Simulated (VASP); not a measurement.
# HfSi (P6_3/mmc) in VASP: single point with PBEsol

Aim: the single point of HfSi with PBEsol.

Program: VASP 6.6.1. These are calculated values, not measurements. Logs are shortened: lines on timing, memory, paths and dates and some standing lists are left out, and cuts for length are marked.

## Step 1: The cell of the first run

Symmetry: P6_3/mmc, No. 194, hexagonal system. Conventional cell: a = 3.571 Å, b = 3.571 Å, c = 4.358 Å, α = 90.00°, β = 90.00°, γ = 120.00°. Within 2.7 Å of Hf (site symmetry -6m2) lie 5 Si at 2.06 to 2.18 Å. Si (site symmetry -6m2) has 5 Hf at 2.06 to 2.18 Å within 2.7 Å.

## Step 2: Single point, PBEsol

INCAR

```
ALGO     = Normal         # electronic algorithm
EDIFF    = 1E-6           # SCF threshold, eV
ENCUT    = 500            # plane-wave cutoff, eV
GGA      = PS             # functional
GGA_COMPAT= False        
ISIF     = 2              # what is computed and relaxed
ISMEAR   = -1             # smearing method
LASPH    = True           # aspherical terms in the spheres
LCHARG   = False          # write CHGCAR
LREAL    = False          # projectors in reciprocal space
LWAVE    = False          # write WAVECAR
NBANDS   = 22             # bands
NELM     = 120            # most SCF steps
PREC     = Accurate       # precision mode
SIGMA    = 0.1            # smearing width, eV
```

KPOINTS

```
k-points
0
Gamma
  10 10 6
```

POSCAR

```
HfSi
1.0
    3.5711226457      0.0000000000      0.0000000000
   -1.7855613228      3.0926829312      0.0000000000
    0.0000000000      0.0000000000      4.3576104972
Hf Si
2 2
Direct
    0.3333333333      0.6666666667     -0.0620011103
    0.6666666667      0.3333333333      0.4379988897
    0.3333333333      0.6666666667      0.4380011103
    0.6666666667      0.3333333333      0.9380011103
```

Potentials or basis: VASP PAW PBE potentials, release 64 (Hf_pv, Si).

Command:

```bash
$ cat potpaw_PBE.64/Hf_pv/POTCAR potpaw_PBE.64/Si/POTCAR > POTCAR
$ mpirun -np 1 vasp_std > vasp.out
```

OUTCAR:

```text
EDIFF = 1E-6
   ENCUT = 500
   GGA = PS
   ISIF = 2
   ISMEAR = -1
   LASPH = True
   LREAL = False
   NELM = 120
   PREC = Accurate

 ion  position               nearest neighbor table
   1  0.333  0.667  0.938-   4 2.06   4 2.06   4 2.06   3 2.18   3 2.18   2 3.00   2 3.00   2 3.00
                             2 3.00   2 3.00   2 3.00
   2  0.667  0.333  0.438-   3 2.06   3 2.06   3 2.06   4 2.18   4 2.18   1 3.00   1 3.00   1 3.00
                             1 3.00   1 3.00   1 3.00
   3  0.333  0.667  0.438-   2 2.06   2 2.06   2 2.06   1 2.18   1 2.18   4 3.00   4 3.00   4 3.00
                             4 3.00   4 3.00   4 3.00
   4  0.667  0.333  0.938-   1 2.06   1 2.06   1 2.06   2 2.18   2 2.18   3 3.00   3 3.00   3 3.00
                             3 3.00   3 3.00   3 3.00

  LATTYP: Found a hexagonal cell.
 ALAT       =     3.5711226457
 C/A-ratio  =     1.2202354636

  Lattice vectors:

 A1 = (   3.5711226457,   0.0000000000,   0.0000000000)
 A2 = (  -1.7855613228,   3.0926829312,   0.0000000000)
 A3 = (   0.0000000000,   0.0000000000,   4.3576104972)

Analysis of symmetry for initial positions (statically):
=====================================================================
 Subroutine PRICEL returns:
 Original cell was already a primitive cell.

 Routine SETGRP: Setting up the symmetry group for a
 hexagonal supercell.

 Subroutine GETGRP returns: Found 24 space group operations
 (whereof  6 operations were pure point group operations)
 out of a pool of 24 trial point group operations.

The static configuration has the point symmetry C_3v.
 The point group associated with its full space group is D_6h.

Analysis of symmetry for dynamics (positions and initial velocities):
=====================================================================
 Subroutine PRICEL returns:
 Original cell was already a primitive cell.

 Routine SETGRP: Setting up the symmetry group for a
 hexagonal supercell.

 Subroutine GETGRP returns: Found 24 space group operations
 (whereof  6 operations were pure point group operations)
 out of a pool of 24 trial point group operations.

The dynamic configuration has the point symmetry C_3v.
 The point group associated with its full space group is D_6h.

 Subroutine INISYM returns: Found 24 space group operations
 (whereof  6 operations are pure point group operations),
 and found     1 'primitive' translations

----------------------------------------------------------------------------------------

                                     Primitive cell

  volume of cell :      48.1270

  direct lattice vectors                    reciprocal lattice vectors
     3.571122646  0.000000000  0.000000000     0.280023987  0.161671924  0.000000000
    -1.785561323  3.092682931  0.000000000     0.000000000  0.323343848  0.000000000
     0.000000000  0.000000000  4.357610497     0.000000000  0.000000000  0.229483567

  length of vectors
     3.571122646  3.571122646  4.357610497     0.323343848  0.323343848  0.229483567

  position of ions in fractional coordinates (direct lattice)
     0.333333333  0.666666667  0.937998890
     0.666666667  0.333333333  0.437998890
     0.333333333  0.666666667  0.438001110
     0.666666667  0.333333333  0.938001110

  ion indices of the primitive-cell ions
   primitive index   ion index
                 1           1
                 2           2
                 3           3
                 4           4

----------------------------------------------------------------------------------------

 KPOINTS: k-points

Automatic generation of k-mesh.
 Grid dimensions read from file:
 generate k-points for:   10   10    6

 Generating k-lattice:

  Cartesian coordinates                     Fractional coordinates (reciprocal lattice)
     0.028002399  0.016167192  0.000000000     0.100000000  0.000000000  0.000000000
     0.000000000  0.032334385  0.000000000     0.000000000  0.100000000  0.000000000
     0.000000000  0.000000000  0.038247261     0.000000000  0.000000000  0.166666667

  Length of vectors
     0.032334385  0.032334385  0.038247261

  Shift w.r.t. Gamma in fractional coordinates (k-lattice)
     0.000000000  0.000000000  0.000000000

 Subroutine IBZKPT returns following result:
 ===========================================

 Found     56 irreducible k-points:

 Following reciprocal coordinates:
            Coordinates               Weight
  0.000000  0.000000  0.000000      1.000000
  0.100000 -0.000000  0.000000      6.000000
  0.200000 -0.000000  0.000000      6.000000
  0.300000 -0.000000  0.000000      6.000000
  0.400000  0.000000  0.000000      6.000000
  0.500000  0.000000  0.000000      3.000000
[... 16 lines left out ...]
  0.300000  0.100000  0.166667     24.000000
  0.400000  0.100000  0.166667     24.000000
 [... further k-points ...]
   k-points           NKPTS =     56   k-points in BZ     NKDIM =     56   number of bands    NBANDS=     22
   number of dos      NEDOS =    301   number of ions     NIONS =      4
   total plane-waves  NPLWV =  25088
   dimension x,y,z NGX =    28 NGY =   28 NGZ =   32
   dimension x,y,z NGXF=    56 NGYF=   56 NGZF=   64
   ions per type =               2   2
   NGX,Y,Z   is equivalent  to a cutoff of  13.03, 13.03, 12.21 a.u.
   NGXF,Y,Z  is equivalent  to a cutoff of  26.07, 26.07, 24.42 a.u.
 SYSTEM =  unknown system
   PREC   = accura    normal or accurate (medium, high low for compatibility)
   ISTART =      0    job   : 0-new  1-cont  2-samecut
   ICHARG =      2    charge: 1-file 2-atom 10-const
   ISPIN  =      1    spin polarized calculation?
   LNONCOLLINEAR =      F non collinear calculations
   LSORBIT =      F    spin-orbit coupling
   LASPH  =      T    aspherical Exc in radial PAW
   ENCUT  =  500.0 eV  36.75 Ry    6.06 a.u.   6.51  6.51  7.94*2*pi/ulx,y,z
   NELM   =    120;   NELMIN=  2; NELMDL= -5     # of ELM steps
   EDIFF  = 0.1E-05   stopping-criterion for ELM
   LREAL  =      F    real-space projection
   EDIFFG = 0.1E-04   stopping-criterion for IOM
   NSW    =      0    number of steps for IOM
   IBRION =     -1    ionic relax: 0-MD 1-quasi-New 2-CG
   NFREE  =      0    steps in history (QN), initial steepest desc. (CG)
   ISIF   =      2    stress and relaxation
   ISYM   =      2    0-nonsym 1-usesym 2-fastsym
   POTIM  = 0.5000    time-step for ionic-motion
   TEBEG  =    0.0;   TEEND  =   0.0 temperature during run
   PSTRESS=    0.0 pullay stress
   NELECT =      28.0000    total number of electrons
   NUPDOWN=      -1.0000    fix difference up-down
   EMIN   =  10.00;   EMAX   =-10.00  energy-range for DOS
   EFERMI =   0.00;   METHOD = LEGACY
   ISMEAR =    -1;   SIGMA  =   0.10  broadening in eV -4-tet -1-fermi 0-gaus
   EFERMI_NEDOS =   21; number of points for ismear=-14 and -15
   IALGO  =     38    algorithm
   IMIX   =      4    mixing-type and parameters
     AMIX     =   0.40;   BMIX     =  1.00
     AMIX_MAG =   1.60;   BMIX_MAG =  1.00
  volume/ion in A,a.u.               =      12.03        81.19
  Fermi-wavevector in a.u.,A,eV,Ry     =   1.366673  2.582638 25.412899  1.867795
  Thomas-Fermi vector in A             =   2.492793
   LORBIT       =      0    0 simple, 1 ext, 2 COOP (PROOUT), +10 PAW based schemes
   GGA     = PS    functional components
   LHFCALC =     F    Hartree Fock is set to
   AEXX    =    0.0000 exact exchange contribution
   IVDW    =     0    specifies the selected vdW correction
   LEPSILON=     F    determine dielectric tensor
   LRPA    =     F    only Hartree local field effects (RPA)
 non-spin polarized calculation
  energy-cutoff  :      500.00
  volume of cell :       48.13
 maximum number of plane-waves:      1263
 NGX is ok and might be reduce to    28

 number of electron      28.0000001 magnetization

 Free energy of the ion-electron system (eV)
  ---------------------------------------------------
  ext. energy  EPLUGINS =         0.00000000
  ---------------------------------------------------
  free energy    TOTEN  =       -16.18240740 eV

  energy without entropy =      -16.14558905  energy(sigma->0) =      -16.16399823

 E-fermi :   9.3869     XC(G=0): -13.0267

 val. band max:        9.3568179237   @ k =   0.3000  -0.0000   0.1667
 cond. band min:       9.3885940337   @ k =   0.2000   0.2000   0.0000
 fundamental gap:      0.0317761100
 Fermi energy:         9.3869327131

 k-point     1 :       0.0000    0.0000    0.0000
  band No.  band energies     occupation
      1     -20.1215      2.00000
      2     -19.8392      2.00000
      3     -19.8392      2.00000
      4     -19.3627      2.00000
      5     -19.3627      2.00000
      6     -18.6954      2.00000
[... 14 lines left out ...]
     21      18.2811      0.00000
     22      22.0248      0.00000

 k-point     2 :       0.1000   -0.0000    0.0000
  band No.  band energies     occupation
      1     -20.0901      2.00000
      2     -19.8659      2.00000
      3     -19.8562      2.00000
      4     -19.4052      2.00000
      5     -19.3585      2.00000
      6     -18.7259      2.00000
[... 14 lines left out ...]
     21      18.3582      0.00000
     22      20.5007      0.00000

 k-point     3 :       0.2000   -0.0000    0.0000
  band No.  band energies     occupation
      1     -20.0001      2.00000
      2     -19.9364      2.00000
      3     -19.8987      2.00000
      4     -19.5129      2.00000
      5     -19.3495      2.00000
      6     -18.8133      2.00000
[... 14 lines left out ...]
     21      17.8389      0.00000
     22      18.6806      0.00000
[... 476 lines left out ...]
 k-point    23 :       0.3000    0.1000    0.1667
  band No.  band energies     occupation
      1     -20.1725      2.00000
      2     -19.9746      2.00000
      3     -19.8206      2.00000
      4     -19.5658      2.00000
      5     -19.3971      2.00000
      6     -18.9891      2.00000
[... 14 lines left out ...]
     21      17.6507      0.00000
     22      18.3292      0.00000

 k-point    24 :       0.4000    0.1000    0.1667
  band No.  band energies     occupation
      1     -20.2106      2.00000
      2     -19.9852      2.00000
      3     -19.9129      2.00000
      4     -19.4671      2.00000
      5     -19.3994      2.00000
      6     -19.0740      2.00000
[... 14 lines left out ...]
     21      17.3445      0.00000
     22      17.9422      0.00000

 [... further k-points ...]

------------------------ aborting loop because EDIFF is reached ----------------------------------------

  FORCE on cell =-STRESS in cart. coord.  units (eV):
  Direction    XX          YY          ZZ          XY          YZ          ZX
  --------------------------------------------------------------------------------------
  -------------------------------------------------------------------------------------
  Total       58.4795994     58.4795994     59.1137920      0.0000000     -0.0000000      0.0000000
  in kB     1946.8226910   1946.8226910   1967.9353644      0.0000000     -0.0000000      0.0000000
  external PRESSURE =    1953.8602488 kB  Pullay stress =       0.0000000 kB

 VOLUME and BASIS-vectors are now :
 -----------------------------------------------------------------------------
  energy-cutoff  :      500.00
  volume of cell :       48.13
      direct lattice vectors                 reciprocal lattice vectors
     3.571122646  0.000000000  0.000000000     0.280023987  0.161671924  0.000000000
    -1.785561323  3.092682931  0.000000000     0.000000000  0.323343848  0.000000000
     0.000000000  0.000000000  4.357610497     0.000000000  0.000000000  0.229483567

 POSITION                                       TOTAL-FORCE (eV/Angst)
 -----------------------------------------------------------------------------------
     -0.00000      2.06179      4.08743         0.000000     -0.000000      0.000000
      1.78556      1.03089      1.90863        -0.000000     -0.000000     -0.000000
     -0.00000      2.06179      1.90864        -0.000000      0.000000      0.000000
      1.78556      1.03089      4.08744         0.000000      0.000000     -0.000000
 -----------------------------------------------------------------------------------
    total drift:                               -0.000000      0.000000      0.001011

  FREE ENERGIE OF THE ION-ELECTRON SYSTEM (eV)
  ---------------------------------------------------
  free  energy   TOTEN  =       -16.1824074005 eV

  energy  without entropy=      -16.1455890496  energy(sigma->0) =      -16.16399823
```

Run time: 29 s. Hardware: 1 thread of AMD EPYC 9R45 (Zen 5), shared host; peak memory 0.16 GiB.

What came out:

```
Free energy            : -16.1824 eV
Pressure               : 195.4 GPa
Band gap on the k mesh : zero (bands 14 and 15 overlap by 1.36 eV)
```

Caveat: the cell stands under pressure; the PAW data sets were made with another functional, which shifts forces and pressure a little; spin-orbit coupling is left out, which moves the levels of the heavy elements.

The gap in the log of VASP goes by the Fermi energy; the results here count the filled bands.